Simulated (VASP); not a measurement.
# SiGeO4 in VASP: notebook

SiGeO4 is run at these levels: PBE; tasks: single point, relaxation of cell and atoms.

Program: VASP 6.6.1. These are calculated values, not measurements. Logs are shortened: lines on timing, memory, paths and dates and some standing lists are left out, and cuts for length are marked.

### Step 1. The cell of the first run

The typed cell holds 12 atoms: a = 4.356 Å, b = 4.364 Å, c = 5.597 Å, α = 89.98°, β = 89.98°, γ = 90.72°.

### Step 2. Single point, PBE

The input, INCAR:

```
ALGO = Normal
EDIFF = 1E-6
ENCUT = 600
GGA = PE
GGA_COMPAT = F
ISIF = 2
ISMEAR = 0
LASPH = T
LCHARG = F
LREAL = F
LWAVE = F
NBANDS = 54
NELM = 120
PREC = Accurate
SIGMA = 0.1
```

The input, KPOINTS:

```
k-points
0
Gamma
  4 4 4
```

The input, POSCAR:

```
SiGeO4
1.0
    3.0608154056     -3.0995389289      0.0008763932
    3.0666551865      3.1051423502      0.0006523850
    0.0013939272     -0.0001533068      5.5972440671
Si Ge O
2 2 8
Direct
    0.4999963786      0.5000051960      0.2500072245
    0.5000064376      0.4999873743      0.7500024507
    0.0000078446      0.0000061651     -0.0000052974
    0.0000055523     -0.0000112787      0.4999958837
    0.6850610965      0.3157348976     -0.0000023820
    0.6850553990      0.3157338847      0.5000015823
    0.2031677959      0.2023650671      0.2499977707
    0.2031576053      0.2023838297      0.7499848484
    0.3149313932      0.6842623634      0.0000042483
    0.3149386492      0.6842703525      0.5000033094
    0.7968409480      0.7976228720      0.2500008026
    0.7968308998      0.7976392764      0.7500095586
```

Potentials or basis: VASP PAW PBE potentials, release 64 (Si, Ge_d, O).

Run with:

```sh
$ cat potpaw_PBE.64/Si/POTCAR potpaw_PBE.64/Ge_d/POTCAR potpaw_PBE.64/O/POTCAR > POTCAR
$ mpirun -np 1 vasp_std > vasp.out
```

OUTCAR:

```text
EDIFF = 1E-6
   ENCUT = 600
   GGA = PE
   ISIF = 2
   ISMEAR = 0
   LASPH = T
   LREAL = F
   NELM = 120
   PREC = Accurate

 ion  position               nearest neighbor table
   1  0.500  0.500  0.250-  10 1.81   5 1.81   6 1.81   9 1.81  11 1.82   7 1.82   2 2.80   2 2.80

   2  0.500  0.500  0.750-   6 1.81   9 1.81   5 1.81  10 1.81   8 1.82  12 1.82   1 2.80   1 2.80

   3  0.000  0.000  1.000-   8 1.87  11 1.87  12 1.87   7 1.87   9 1.96   5 1.96   4 2.80   4 2.80

   4  0.000  1.000  0.500-   7 1.87  12 1.87  11 1.87   8 1.87  10 1.96   6 1.96   3 2.80   3 2.80

   5  0.685  0.316  1.000-   2 1.81   1 1.81   3 1.96
   6  0.685  0.316  0.500-   2 1.81   1 1.81   4 1.96
   7  0.203  0.202  0.250-   1 1.82   4 1.87   3 1.87
   8  0.203  0.202  0.750-   2 1.82   3 1.87   4 1.87
   9  0.315  0.684  0.000-   2 1.81   1 1.81   3 1.96
  10  0.315  0.684  0.500-   1 1.81   2 1.81   4 1.96
  11  0.797  0.798  0.250-   1 1.82   3 1.87   4 1.87
  12  0.797  0.798  0.750-   2 1.82   4 1.87   3 1.87

  LATTYP: Found a triclinic cell.
 ALAT       =     6.1274733449
 B/A-ratio  =     0.7109152870
 C/A-ratio  =     0.9134669264
 COS(alpha) =     0.0003956619
 COS(beta)  =     0.0004985086
 COS(gamma) =     0.7019971166

  Lattice vectors:

 A1 = (  -6.1274705921,  -0.0056034213,  -0.0015287782)
 A2 = (  -3.0608154056,   3.0995389289,  -0.0008763932)
 A3 = (  -0.0013939272,   0.0001533068,  -5.5972440671)

Analysis of symmetry for initial positions (statically):
=====================================================================
 Subroutine PRICEL returns:
 Original cell was already a primitive cell.

 Routine SETGRP: Setting up the symmetry group for a
 triclinic supercell.

 Subroutine GETGRP returns: Found  1 space group operations
 (whereof  1 operations were pure point group operations)
 out of a pool of  2 trial point group operations.

The static configuration has the point symmetry C_1 .

Analysis of symmetry for dynamics (positions and initial velocities):
=====================================================================
 Subroutine PRICEL returns:
 Original cell was already a primitive cell.

 Routine SETGRP: Setting up the symmetry group for a
 triclinic supercell.

 Subroutine GETGRP returns: Found  1 space group operations
 (whereof  1 operations were pure point group operations)
 out of a pool of  2 trial point group operations.

The dynamic configuration has the point symmetry C_1 .

 Subroutine INISYM returns: Found  1 space group operations
 (whereof  1 operations are pure point group operations),
 and found     1 'primitive' translations

----------------------------------------------------------------------------------------

                                     Primitive cell

  volume of cell :     106.4007

  direct lattice vectors                    reciprocal lattice vectors
     3.060815406 -3.099538929  0.000876393     0.163347014 -0.161322375 -0.000045098
     3.066655186  3.105142350  0.000652385     0.163052242  0.161015169 -0.000036196
     0.001393927 -0.000153307  5.597244067    -0.000044581  0.000006492  0.178659364

  length of vectors
     4.356114471  4.364204793  5.597244243     0.229580395  0.229154794  0.178659369

  position of ions in fractional coordinates (direct lattice)
     0.499996379  0.500005196  0.250007225
     0.500006438  0.499987374  0.750002451
     0.000007845  0.000006165  0.999994703
     0.000005552  0.999988721  0.499995884
     0.685061097  0.315734898  0.999997618
     0.685055399  0.315733885  0.500001582
     0.203167796  0.202365067  0.249997771
     0.203157605  0.202383830  0.749984848
     0.314931393  0.684262363  0.000004248
     0.314938649  0.684270353  0.500003309
     0.796840948  0.797622872  0.250000803
     0.796830900  0.797639276  0.750009559

  ion indices of the primitive-cell ions
   primitive index   ion index
                 1           1
                 2           2
                 3           3
                 4           4
                 5           5
                 6           6
                 7           7
                 8           8
                 9           9
                10          10
                11          11
                12          12

----------------------------------------------------------------------------------------

 KPOINTS: k-points

Automatic generation of k-mesh.
 Grid dimensions read from file:
 generate k-points for:    4    4    4

 Generating k-lattice:

  Cartesian coordinates                     Fractional coordinates (reciprocal lattice)
     0.040836754 -0.040330594 -0.000011275     0.250000000  0.000000000  0.000000000
     0.040763061  0.040253792 -0.000009049     0.000000000  0.250000000  0.000000000
    -0.000011145  0.000001623  0.044664841     0.000000000  0.000000000  0.250000000

  Length of vectors
     0.057395099  0.057288698  0.044664842

  Shift w.r.t. Gamma in fractional coordinates (k-lattice)
     0.000000000  0.000000000  0.000000000

 Subroutine IBZKPT returns following result:
 ===========================================

 Found     36 irreducible k-points:

 Following reciprocal coordinates:
            Coordinates               Weight
  0.000000  0.000000  0.000000      1.000000
  0.250000  0.000000  0.000000      2.000000
  0.500000  0.000000  0.000000      1.000000
 -0.000000  0.250000  0.000000      2.000000
  0.250000  0.250000  0.000000      2.000000
  0.500000  0.250000  0.000000      2.000000
[... 16 lines left out ...]
  0.000000 -0.250000  0.250000      2.000000
  0.250000 -0.250000  0.250000      2.000000
 [... further k-points ...]
   k-points           NKPTS =     36   k-points in BZ     NKDIM =     36   number of bands    NBANDS=     54
   number of dos      NEDOS =    301   number of ions     NIONS =     12
   total plane-waves  NPLWV =  62208
   dimension x,y,z NGX =    36 NGY =   36 NGZ =   48
   dimension x,y,z NGXF=    72 NGYF=   72 NGZF=   96
   ions per type =               2   2   8
   NGX,Y,Z   is equivalent  to a cutoff of  13.74, 13.71, 14.26 a.u.
   NGXF,Y,Z  is equivalent  to a cutoff of  27.48, 27.43, 28.51 a.u.
 SYSTEM =  unknown system
   PREC   = accura    normal or accurate (medium, high low for compatibility)
   ISTART =      0    job   : 0-new  1-cont  2-samecut
   ICHARG =      2    charge: 1-file 2-atom 10-const
   ISPIN  =      1    spin polarized calculation?
   LNONCOLLINEAR =      F non collinear calculations
   LSORBIT =      F    spin-orbit coupling
   LASPH  =      T    aspherical Exc in radial PAW
   ENCUT  =  600.0 eV  44.10 Ry    6.64 a.u.   8.70  8.72 11.18*2*pi/ulx,y,z
   NELM   =    120;   NELMIN=  2; NELMDL= -5     # of ELM steps
   EDIFF  = 0.1E-05   stopping-criterion for ELM
   LREAL  =      F    real-space projection
   EDIFFG = 0.1E-04   stopping-criterion for IOM
   NSW    =      0    number of steps for IOM
   IBRION =     -1    ionic relax: 0-MD 1-quasi-New 2-CG
   NFREE  =      0    steps in history (QN), initial steepest desc. (CG)
   ISIF   =      2    stress and relaxation
   ISYM   =      2    0-nonsym 1-usesym 2-fastsym
   POTIM  = 0.5000    time-step for ionic-motion
   TEBEG  =    0.0;   TEEND  =   0.0 temperature during run
   PSTRESS=    0.0 pullay stress
   NELECT =      84.0000    total number of electrons
   NUPDOWN=      -1.0000    fix difference up-down
   EMIN   =  10.00;   EMAX   =-10.00  energy-range for DOS
   EFERMI =   0.00;   METHOD = LEGACY
   ISMEAR =     0;   SIGMA  =   0.10  broadening in eV -4-tet -1-fermi 0-gaus
   EFERMI_NEDOS =   21; number of points for ismear=-14 and -15
   IALGO  =     38    algorithm
   IMIX   =      4    mixing-type and parameters
     AMIX     =   0.40;   BMIX     =  1.00
     AMIX_MAG =   1.60;   BMIX_MAG =  1.00
  volume/ion in A,a.u.               =       8.87        59.84
  Fermi-wavevector in a.u.,A,eV,Ry     =   1.513049  2.859249 31.148064  2.289318
  Thomas-Fermi vector in A             =   2.622892
   LORBIT       =      0    0 simple, 1 ext, 2 COOP (PROOUT), +10 PAW based schemes
   GGA     = PE    functional components
   LHFCALC =     F    Hartree Fock is set to
   AEXX    =    0.0000 exact exchange contribution
   IVDW    =     0    specifies the selected vdW correction
   LEPSILON=     F    determine dielectric tensor
   LRPA    =     F    only Hartree local field effects (RPA)
 non-spin polarized calculation
 Gauss-broadening in eV      SIGMA  =   0.10
  energy-cutoff  :      600.00
  volume of cell :      106.40
 maximum number of plane-waves:      3599
 NGX is ok and might be reduce to    36

 number of electron      84.0000024 magnetization

 Free energy of the ion-electron system (eV)
  ---------------------------------------------------
  ext. energy  EPLUGINS =         0.00000000
  ---------------------------------------------------
  free energy    TOTEN  =       -84.52471998 eV

  energy without entropy =      -84.52471998  energy(sigma->0) =      -84.52471998

 E-fermi :   6.9532     XC(G=0): -12.0173

 val. band max:        6.4718381792   @ k =   0.0000   0.0000   0.0000
 cond. band min:       9.1762201524   @ k =   0.0000   0.0000   0.0000
 fundamental gap:      2.7043819732
 Fermi energy:         6.9532202404

 k-point     1 :       0.0000    0.0000    0.0000
  band No.  band energies     occupation
      1     -18.2407      2.00000
      2     -18.1640      2.00000
      3     -17.9258      2.00000
      4     -17.8812      2.00000
      5     -17.8453      2.00000
      6     -17.8421      2.00000
[... 46 lines left out ...]
     53      18.4853      0.00000
     54      18.9071      0.00000
[... 1309 lines left out ...]
     53      18.0292      0.00000
     54      18.6414      0.00000

 [... further k-points ...]

------------------------ aborting loop because EDIFF is reached ----------------------------------------

  FORCE on cell =-STRESS in cart. coord.  units (eV):
  Direction    XX          YY          ZZ          XY          YZ          ZX
  --------------------------------------------------------------------------------------
  -------------------------------------------------------------------------------------
  Total       -0.2071378     -0.3111939     -0.0293194     -0.0990570      0.0063457     -0.0662418
  in kB       -3.1190718     -4.6859433     -0.4414896     -1.4915962      0.0955533     -0.9974665
  external PRESSURE =      -2.7488349 kB  Pullay stress =       0.0000000 kB

 VOLUME and BASIS-vectors are now :
 -----------------------------------------------------------------------------
  energy-cutoff  :      600.00
  volume of cell :      106.40
      direct lattice vectors                 reciprocal lattice vectors
     3.060815406 -3.099538929  0.000876393     0.163347014 -0.161322375 -0.000045098
     3.066655186  3.105142350  0.000652385     0.163052242  0.161015169 -0.000036196
     0.001393927 -0.000153307  5.597244067    -0.000044581  0.000006492  0.178659364

 POSITION                                       TOTAL-FORCE (eV/Angst)
 -----------------------------------------------------------------------------------
      3.06409      0.00279      1.40012         0.000065     -0.000265     -0.000820
      3.06476      0.00263      4.19871         0.000487      0.001014      0.000182
      0.00144     -0.00016      5.59721        -0.000400      0.000029      0.000470
      3.06733      3.10501      2.79925        -0.000319      0.000529      0.000254
      3.06649     -1.14313      5.59804         0.000176     -0.001699      0.000245
      3.06577     -1.14303      2.79944         0.000573     -0.002102     -0.000421
      1.24279     -0.00139      1.39961         0.009674      0.001255     -0.001516
      1.24351     -0.00138      4.19816         0.009062      0.000557     -0.000241
      3.06234      1.14859      0.00075        -0.000026      0.001294     -0.000141
      3.06309      1.14852      2.79936        -0.000289      0.001328      0.000186
      4.88537      0.00685      1.40053        -0.009300     -0.000652      0.001342
      4.88608      0.00686      4.19921        -0.009703     -0.001287      0.000460
 -----------------------------------------------------------------------------------
    total drift:                               -0.000008     -0.000016     -0.000003

  FREE ENERGIE OF THE ION-ELECTRON SYSTEM (eV)
  ---------------------------------------------------
  free  energy   TOTEN  =       -84.5247199758 eV

  energy  without entropy=      -84.5247199758  energy(sigma->0) =      -84.52471998
```

It took 8.7 min on 1 thread of Oxide Virtual Turin-like, shared host; peak memory 0.31 GiB.

What came out:

```yaml
Free_energy: -84.5247 eV
Pressure: -0.3 GPa
Largest_force: 0.010 eV/Å
Band_gap_on_the_k_mesh: 2.70 eV
```

Forces on the atoms (eV/Å):
```
Si   0.000  0.000 -0.001
Si   0.000  0.001  0.000
Ge   0.000  0.000  0.000
Ge   0.000  0.001  0.000
O    0.000 -0.002  0.000
O    0.001 -0.002  0.000
O    0.010  0.001 -0.002
O    0.009  0.001  0.000
O    0.000  0.001  0.000
O    0.000  0.001  0.000
O   -0.009 -0.001  0.001
O   -0.010 -0.001  0.000
```

Levels at points of the mesh, in eV from the valence-band top:
```
           k point  band 39  band 40  band 41  band 42  band 43  band 44  band 45  band 46
(0.00, 0.00, 0.00)    -2.13    -0.86    -0.83     0.00     2.70     5.68     6.36     7.23
(0.50, 0.00, 0.00)    -1.46    -1.40    -0.92    -0.88     4.86     5.80     6.44     7.98
(0.00, 0.50, 0.00)    -1.46    -1.41    -0.91    -0.88     4.87     5.79     6.45     7.99
(0.50, 0.50, 0.00)    -1.53    -1.47    -1.39    -1.09     4.37     4.47     6.18     6.73
(0.00, 0.00, 0.50)    -1.18    -1.18    -0.66    -0.66     4.72     4.72     8.32     8.32
(0.50, 0.00, 0.50)    -1.33    -1.33    -1.08    -1.08     5.53     5.53     8.02     8.02
(0.00, 0.50, 0.50)    -1.34    -1.34    -1.09    -1.09     5.53     5.53     8.03     8.03
(0.50, 0.50, 0.50)    -1.23    -1.23    -1.23    -1.23     4.91     4.91     7.23     7.23
```

(Continued in part 2 of 2.)
